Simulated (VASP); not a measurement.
# Mn (Im-3m) in VASP: further runs

Runs on Mn. Level: PBE. Tasks: single point.

All numbers are computed with VASP 6.6.1; they aren't measurements. Logs are shortened: lines on timing, memory, paths and dates and some standing lists are left out, and cuts for length are marked.

### 1 The cell of the first run

The structure is cubic, space group Im-3m (No. 229). Conventional cell: a = 2.745 Å, b = 2.745 Å, c = 2.745 Å, α = 90.00°, β = 90.00°, γ = 90.00°. Mn (site symmetry m-3m) has 14 Mn at 2.38 to 2.75 Å within 3.1 Å.

This isn't the form of Mn at room conditions, which is a 58-atom cubic cell.

### 2 Single point, PBE, collinear spin, ferromagnetic start (10.35 Å³/atom)

File INCAR:

```
ALGO     = Normal         # electronic algorithm
EDIFF    = 1E-7           # SCF threshold, eV
ENCUT    = 520            # plane-wave cutoff, eV
GGA      = PE             # functional
ISIF     = 2              # what is computed and relaxed
ISMEAR   = -1             # smearing method
ISPIN    = 2              # spin polarisation
LASPH    = T              # aspherical terms in the spheres
LCHARG   = T              # write CHGCAR
LELF     = T              # ELF
LMAXMIX  = 4              # l up to which the mixer works
LORBIT   = 11             # projections on sites
LREAL    = F              # projectors in reciprocal space
LVHAR    = T            
LWAVE    = F              # write WAVECAR
MAGMOM   = -0.785 -0.785  # initial moments
NBANDS   = 24             # bands
NELM     = 150            # most SCF steps
PREC     = Accurate       # precision mode
SIGMA    = 0.05           # smearing width, eV
```

File KPOINTS:

```
k-points
0
Gamma
  13 13 13
```

File POSCAR:

```
Mn
1.0
    2.7453447615      0.0000000000      0.0000000000
    0.0000000000      2.7453447615      0.0000000000
    0.0000000000      0.0000000000      2.7453447615
Mn
2
Direct
    0.0000000000      0.0000000000      0.0000000000
    0.5000000000      0.5000000000      0.5000000000
```

Potentials or basis: VASP PAW PBE potentials, release 64 (Mn_pv).

Run with:

```
$ cat potpaw_PBE.64/Mn_pv/POTCAR > POTCAR
$ mpirun -np 1 vasp_std > vasp.out
```

OUTCAR:

```text
EDIFF = 1E-7
   ENCUT = 520
   GGA = PE
   ISIF = 2
   ISMEAR = -1
   ISPIN = 2
   LASPH = T
   LORBIT = 11
   LREAL = F
   NELM = 150
   PREC = Accurate

 ion  position               nearest neighbor table
   1  0.000  0.000  0.000-   2 2.38   2 2.38   2 2.38   2 2.38   2 2.38   2 2.38   2 2.38   2 2.38

   2  0.500  0.500  0.500-   1 2.38   1 2.38   1 2.38   1 2.38   1 2.38   1 2.38   1 2.38   1 2.38

  LATTYP: Found a simple cubic cell.
 ALAT       =     2.7453447615

  Lattice vectors:

 A1 = (   2.7453447615,   0.0000000000,   0.0000000000)
 A2 = (   0.0000000000,   2.7453447615,   0.0000000000)
 A3 = (   0.0000000000,   0.0000000000,   2.7453447615)

Analysis of symmetry for initial positions (statically):
=====================================================================
 Subroutine PRICEL returns following result:

  LATTYP: Found a body centered cubic cell.
 ALAT       =     2.7453447615

  Lattice vectors:

 A1 = (   1.3726723808,   1.3726723808,  -1.3726723807)
 A2 = (  -1.3726723808,   1.3726723807,   1.3726723807)
 A3 = (   1.3726723808,  -1.3726723807,   1.3726723808)

   2 primitive cells build up your supercell.

 Routine SETGRP: Setting up the symmetry group for a
 simple cubic supercell.

 Subroutine GETGRP returns: Found 48 space group operations
 (whereof 48 operations were pure point group operations)
 out of a pool of 48 trial point group operations.

The static configuration has the point symmetry O_h .

Analysis of symmetry for dynamics (positions and initial velocities):
=====================================================================
 Subroutine PRICEL returns following result:

  LATTYP: Found a body centered cubic cell.
 ALAT       =     2.7453447615

  Lattice vectors:

 A1 = (   1.3726723808,   1.3726723808,  -1.3726723807)
 A2 = (  -1.3726723808,   1.3726723807,   1.3726723807)
 A3 = (   1.3726723808,  -1.3726723807,   1.3726723808)

   2 primitive cells build up your supercell.

 Routine SETGRP: Setting up the symmetry group for a
 simple cubic supercell.

 Subroutine GETGRP returns: Found 48 space group operations
 (whereof 48 operations were pure point group operations)
 out of a pool of 48 trial point group operations.

The dynamic configuration has the point symmetry O_h .

Analysis of structural, dynamic, and magnetic symmetry:
=====================================================================
 Subroutine PRICEL returns following result:

  LATTYP: Found a body centered cubic cell.
 ALAT       =     2.7453447615

  Lattice vectors:

 A1 = (   1.3726723808,   1.3726723808,  -1.3726723807)
 A2 = (  -1.3726723808,   1.3726723807,   1.3726723807)
 A3 = (   1.3726723808,  -1.3726723807,   1.3726723808)

   2 primitive cells build up your supercell.

 Routine SETGRP: Setting up the symmetry group for a
 simple cubic supercell.

 Subroutine GETGRP returns: Found 48 space group operations
 (whereof 48 operations were pure point group operations)
 out of a pool of 48 trial point group operations.

The overall configuration has the point symmetry O_h .

 Subroutine INISYM returns: Found 48 space group operations
 (whereof 48 operations are pure point group operations),
 and found     2 'primitive' translations

----------------------------------------------------------------------------------------

                                     Primitive cell

  volume of cell :      10.3457

  direct lattice vectors                    reciprocal lattice vectors
     1.372672381  1.372672381 -1.372672381     0.364252976  0.364252976  0.000000000
    -1.372672381  1.372672381  1.372672381    -0.000000000  0.364252976  0.364252976
     1.372672381 -1.372672381  1.372672381     0.364252976  0.000000000  0.364252976

  length of vectors
     2.377538306  2.377538306  2.377538306     0.515131499  0.515131499  0.515131499

  position of ions in fractional coordinates (direct lattice)
     0.000000000  0.000000000  0.000000000

  ion indices of the primitive-cell ions
   primitive index   ion index
                 1           1

----------------------------------------------------------------------------------------

 KPOINTS: k-points

Automatic generation of k-mesh.
 Grid dimensions read from file:
 generate k-points for:   13   13   13

 Generating k-lattice:

  Cartesian coordinates                     Fractional coordinates (reciprocal lattice)
     0.028019460  0.000000000  0.000000000     0.076923077  0.000000000  0.000000000
     0.000000000  0.028019460  0.000000000     0.000000000  0.076923077  0.000000000
     0.000000000  0.000000000  0.028019460     0.000000000  0.000000000  0.076923077

  Length of vectors
     0.028019460  0.028019460  0.028019460

  Shift w.r.t. Gamma in fractional coordinates (k-lattice)
     0.000000000  0.000000000  0.000000000

 Subroutine IBZKPT returns following result:
 ===========================================

 Found     84 irreducible k-points:

 Following reciprocal coordinates:
            Coordinates               Weight
  0.000000  0.000000  0.000000      1.000000
  0.076923  0.000000  0.000000      6.000000
  0.153846  0.000000  0.000000      6.000000
  0.230769  0.000000  0.000000      6.000000
  0.307692  0.000000  0.000000      6.000000
  0.384615  0.000000  0.000000      6.000000
[... 16 lines left out ...]
  0.307692  0.307692  0.000000     12.000000
  0.384615  0.307692  0.000000     24.000000
 [... further k-points ...]
   k-points           NKPTS =     84   k-points in BZ     NKDIM =     84   number of bands    NBANDS=     24
   number of dos      NEDOS =    301   number of ions     NIONS =      2
   total plane-waves  NPLWV =   8000
   dimension x,y,z NGX =    20 NGY =   20 NGZ =   20
   dimension x,y,z NGXF=    40 NGYF=   40 NGZF=   40
   ions per type =               2
   NGX,Y,Z   is equivalent  to a cutoff of  12.11, 12.11, 12.11 a.u.
   NGXF,Y,Z  is equivalent  to a cutoff of  24.22, 24.22, 24.22 a.u.
 SYSTEM =  unknown system
   PREC   = accura    normal or accurate (medium, high low for compatibility)
   ISTART =      0    job   : 0-new  1-cont  2-samecut
   ICHARG =      2    charge: 1-file 2-atom 10-const
   ISPIN  =      2    spin polarized calculation?
   LNONCOLLINEAR =      F non collinear calculations
   LSORBIT =      F    spin-orbit coupling
   LASPH  =      T    aspherical Exc in radial PAW
   ENCUT  =  520.0 eV  38.22 Ry    6.18 a.u.   5.10  5.10  5.10*2*pi/ulx,y,z
   NELM   =    150;   NELMIN=  2; NELMDL= -5     # of ELM steps
   EDIFF  = 0.1E-06   stopping-criterion for ELM
   LREAL  =      F    real-space projection
   EDIFFG = 0.1E-05   stopping-criterion for IOM
   NSW    =      0    number of steps for IOM
   IBRION =     -1    ionic relax: 0-MD 1-quasi-New 2-CG
   NFREE  =      0    steps in history (QN), initial steepest desc. (CG)
   ISIF   =      2    stress and relaxation
   ISYM   =      2    0-nonsym 1-usesym 2-fastsym
   POTIM  = 0.5000    time-step for ionic-motion
   TEBEG  =    0.0;   TEEND  =   0.0 temperature during run
   PSTRESS=    0.0 pullay stress
   NELECT =      26.0000    total number of electrons
   NUPDOWN=      -1.0000    fix difference up-down
   EMIN   =  10.00;   EMAX   =-10.00  energy-range for DOS
   EFERMI =   0.00;   METHOD = LEGACY
   ISMEAR =    -1;   SIGMA  =   0.05  broadening in eV -4-tet -1-fermi 0-gaus
   EFERMI_NEDOS =   21; number of points for ismear=-14 and -15
   IALGO  =     38    algorithm
   IMIX   =      4    mixing-type and parameters
     AMIX     =   0.40;   BMIX     =  1.00
     AMIX_MAG =   1.60;   BMIX_MAG =  1.00
  volume/ion in A,a.u.               =      10.35        69.82
  Fermi-wavevector in a.u.,A,eV,Ry     =   1.766590  3.338371 42.461600  3.120840
  Thomas-Fermi vector in A             =   2.834143
   LORBIT       =     11    0 simple, 1 ext, 2 COOP (PROOUT), +10 PAW based schemes
   GGA     = PE    functional components
   LHFCALC =     F    Hartree Fock is set to
   AEXX    =    0.0000 exact exchange contribution
   IVDW    =     0    specifies the selected vdW correction
   LEPSILON=     F    determine dielectric tensor
   LRPA    =     F    only Hartree local field effects (RPA)
 spin polarized calculation
  energy-cutoff  :      520.00
  volume of cell :       20.69
 maximum number of plane-waves:       587
   NGX = 11   NGY = 11   NGZ = 11

 number of electron      25.9999974 magnetization      -1.2786395

 Free energy of the ion-electron system (eV)
  ---------------------------------------------------
  ext. energy  EPLUGINS =         0.00000000
  ---------------------------------------------------
  free energy    TOTEN  =       -17.66999998 eV

  energy without entropy =      -17.63780546  energy(sigma->0) =      -17.65390272

 E-fermi :  11.3835     XC(G=0): -14.2508

 val. band max:       11.3818203352   @ k =   0.2308   0.2308   0.2308
 cond. band min:      11.3874252584   @ k =   0.4615   0.4615   0.0000
 fundamental gap:      0.0056049231
 Fermi energy:        11.3835422227

 spin component 1

 k-point     1 :       0.0000    0.0000    0.0000
  band No.  band energies     occupation
      1     -36.7839      1.00000
      2     -36.7839      1.00000
      3     -36.7839      1.00000
      4     -36.1796      1.00000
      5     -36.1796      1.00000
      6     -36.1796      1.00000
[... 16 lines left out ...]
     23      35.4403      0.00000
     24      35.4403      0.00000
[... 598 lines left out ...]
      2     -36.8686      1.00000
      3     -36.5247      1.00000
      4     -36.4027      1.00000
      5     -36.3179      1.00000
      6     -36.1929      1.00000
[... 16 lines left out ...]
     23      30.9796      0.00000
     24      35.0324      0.00000

 [... further k-points ...]

 spin component 2

 k-point     1 :       0.0000    0.0000    0.0000
  band No.  band energies     occupation
      1     -37.4968      1.00000
      2     -37.4968      1.00000
      3     -37.4968      1.00000
      4     -36.9062      1.00000
      5     -36.9062      1.00000
      6     -36.9062      1.00000
[... 16 lines left out ...]
     23      35.4508      0.00000
     24      35.4508      0.00000
[... 598 lines left out ...]
      2     -37.5779      1.00000
      3     -37.2438      1.00000
      4     -37.1245      1.00000
      5     -37.0411      1.00000
      6     -36.9191      1.00000
[... 16 lines left out ...]
     23      30.8924      0.00000
     24      34.8235      0.00000

 [... further k-points ...]
[... 5 lines left out ...]
  --------------------------------------------------------------------------------------
  -------------------------------------------------------------------------------------
  Total        1.9203111      1.9203111      1.9203111      0.0000000      0.0000000     -0.0000000
  in kB      148.6933316    148.6933316    148.6933316      0.0000000      0.0000000     -0.0000000
  external PRESSURE =     148.6933316 kB  Pullay stress =       0.0000000 kB

 VOLUME and BASIS-vectors are now :
 -----------------------------------------------------------------------------
  energy-cutoff  :      520.00
  volume of cell :       20.69
      direct lattice vectors                 reciprocal lattice vectors
     2.745344762  0.000000000  0.000000000     0.364252976  0.000000000  0.000000000
     0.000000000  2.745344762  0.000000000     0.000000000  0.364252976  0.000000000
     0.000000000  0.000000000  2.745344762     0.000000000  0.000000000  0.364252976

 POSITION                                       TOTAL-FORCE (eV/Angst)
 -----------------------------------------------------------------------------------
      0.00000      0.00000      0.00000        -0.000000     -0.000000     -0.000000
      1.37267      1.37267      1.37267         0.000000      0.000000      0.000000
 -----------------------------------------------------------------------------------
    total drift:                               -0.000000      0.000000      0.000000

  FREE ENERGIE OF THE ION-ELECTRON SYSTEM (eV)
  ---------------------------------------------------
  free  energy   TOTEN  =       -17.6699999761 eV

  energy  without entropy=      -17.6378054566  energy(sigma->0) =      -17.65390272

 total charge

# of ion       s       p       d       tot
------------------------------------------
    1        0.433   6.436   5.185  12.054
    2        0.433   6.436   5.185  12.054
--------------------------------------------------
tot          0.866  12.873  10.370  24.108

 magnetization (x)

# of ion       s       p       d       tot
------------------------------------------
    1        0.003   0.009  -0.647  -0.636
    2        0.003   0.009  -0.647  -0.636
--------------------------------------------------
tot          0.006   0.017  -1.294  -1.271
```

It took 32 s on 1 thread of Intel Xeon 6975P-C (Granite Rapids), shared host; peak memory 0.17 GiB.

Results:

```
Free energy                                           : -17.6700 eV
Pressure                                              : 14.9 GPa
Net moment                                            : -1.28 μB per cell
Site moments                                          : Mn -0.64 μB
Valence electrons inside the program's atomic spheres : Mn 12.05
```

Levels at points of the mesh, in eV from the Fermi level:
Spin up:
```
           k point  band 9  band 10  band 11  band 12  band 13  band 14  band 15  band 16
(0.00, 0.00, 0.00)   -4.77    -1.36    -1.36    -1.36     0.82     0.82     2.02     2.02
```
Spin down:
| k point | band 12 | band 13 | band 14 | band 15 | band 16 | band 17 |
| --- | --- | --- | --- | --- | --- | --- |
| (0.00, 0.00, 0.00) | -1.89 | 0.02 | 0.02 | 1.41 | 1.41 | 1.41 |

Caveat: the cell stands under pressure.

### 3 Single point, PBE, collinear spin, ferromagnetic start (10.78 Å³/atom)

This run uses another cell than the first one, of 10.78 Å³/atom.

File INCAR:

```
ALGO = Normal
EDIFF = 1E-7
ENCUT = 520
GGA = PE
ISIF = 2
ISMEAR = -1
ISPIN = 2
LASPH = True
LCHARG = False
LMAXMIX = 4
LORBIT = 11
LREAL = False
LWAVE = False
MAGMOM = -0.785 -0.785
NBANDS = 24
NELM = 150
PREC = Accurate
SIGMA = 0.05
```

KPOINTS is that of step 2.

File POSCAR:

```
Mn
1.0
    2.7829568978      0.0000000000      0.0000000000
    0.0000000000      2.7829568978      0.0000000000
    0.0000000000      0.0000000000      2.7829568978
Mn
2
Direct
    0.0000000000      0.0000000000      0.0000000000
    0.5000000000      0.5000000000      0.5000000000
```

Potentials or basis: VASP PAW PBE potentials, release 64 (Mn_pv).

Run with:

```
$ cat potpaw_PBE.64/Mn_pv/POTCAR > POTCAR
$ mpirun -np 1 vasp_std > vasp.out
```

It took 33 s on 1 thread of Intel Xeon 6975P-C (Granite Rapids), shared host; peak memory 0.19 GiB.

Results (log left out):

```
Free energy                                           : -17.7184 eV
Pressure                                              : 3.5 GPa
Net moment                                            : -1.60 μB per cell
Site moments                                          : Mn -0.80 μB
Valence electrons inside the program's atomic spheres : Mn 11.97
```

Levels at points of the mesh, in eV from the Fermi level:
Spin up:
```tsv
k point	band 8	band 9	band 10	band 11	band 12	band 13	band 14	band 15	band 16	band 17
(0.00, 0.00, 0.00)	-4.37	-4.37	-1.15	-1.15	-1.15	0.96	0.96	2.06	2.06	2.06
```
Spin down:
| k point | band 11 | band 12 | band 13 | band 14 | band 15 | band 16 | band 17 | band 18 |
| --- | --- | --- | --- | --- | --- | --- | --- | --- |
| (0.00, 0.00, 0.00) | -1.82 | -1.82 | -0.04 | -0.04 | 1.29 | 1.29 | 1.29 | 10.57 |

Caveat: the cell stands under pressure.

### 4 Single point, PBE, collinear spin, ferromagnetic start (11.21 Å³/atom)

This run uses another cell than the first one, of 11.21 Å³/atom.

File INCAR:

```
SYSTEM = Mn
  ALGO = Normal
  EDIFF = 1E-6
  ENCUT = 520
  GGA = PE
  ISIF = 2
  ISMEAR = -1
  ISPIN = 2
  LASPH = .TRUE.
  LCHARG = .FALSE.
  LMAXMIX = 4
  LORBIT = 11
  LREAL = .FALSE.
  LWAVE = .FALSE.
  MAGMOM = -0.785 -0.785
  NBANDS = 24
  NELM = 150
  PREC = Accurate
  SIGMA = 0.05
```

File KPOINTS:

```
k-points
0
G
  13 13 13
  0 0 0
```

File POSCAR:

```
Mn
1.0
    2.8195789514      0.0000000000      0.0000000000
    0.0000000000      2.8195789514      0.0000000000
    0.0000000000      0.0000000000      2.8195789514
Mn
2
Direct
    0.0000000000      0.0000000000      0.0000000000
    0.5000000000      0.5000000000      0.5000000000
```

Run with:

```
$ cat potpaw_PBE.64/Mn_pv/POTCAR > POTCAR
$ mpirun -np 1 vasp_std > vasp.out
```

It took 28 s on 1 thread of Intel Xeon 6975P-C (Granite Rapids), shared host; peak memory 0.19 GiB.

It converged, with:

```
Free energy                                           : -17.7129 eV
Pressure                                              : -5.5 GPa
Net moment                                            : -1.86 μB per cell
Site moments                                          : Mn -0.93 μB
Valence electrons inside the program's atomic spheres : Mn 11.90
```

Levels at points of the mesh, in eV from the Fermi level:
Spin up:
```
           k point  band 9  band 10  band 11  band 12  band 13  band 14  band 15  band 16
(0.00, 0.00, 0.00)   -4.00    -0.97    -0.97    -0.97     1.08     1.08     2.08     2.08
```
Spin down:
```csv
k point,band 12,band 13,band 14,band 15,band 16,band 17
"(0.00, 0.00, 0.00)",-1.74,-0.08,-0.08,1.20,1.20,1.20
```

Caveat: the cell stands under tension.

### 5 Summary

| cell | gap on the mesh (eV) | pressure (GPa) | moment (μB) |
| --- | --- | --- | --- |
| a = 2.745 Å, 2 atoms | none | 14.9 | 1.28 |
| a = 2.783 Å, 2 atoms | none | 3.5 | 1.60 |
| a = 2.820 Å, 2 atoms | none | -5.5 | 1.86 |

Alike in all rows: task single point; level PBE; potentials or basis VASP PAW PBE potentials, release 64 (Mn_pv); spin collinear, ferromagnetic start; k mesh 13 × 13 × 13; cutoff (eV) 520; smearing fermi-dirac 0.05 eV.

Caveats: the cell stands under pressure (at least some runs); the cell stands under tension (at least some runs).

Total energies depend on the potentials used, so only differences within one code and one set of settings carry meaning.
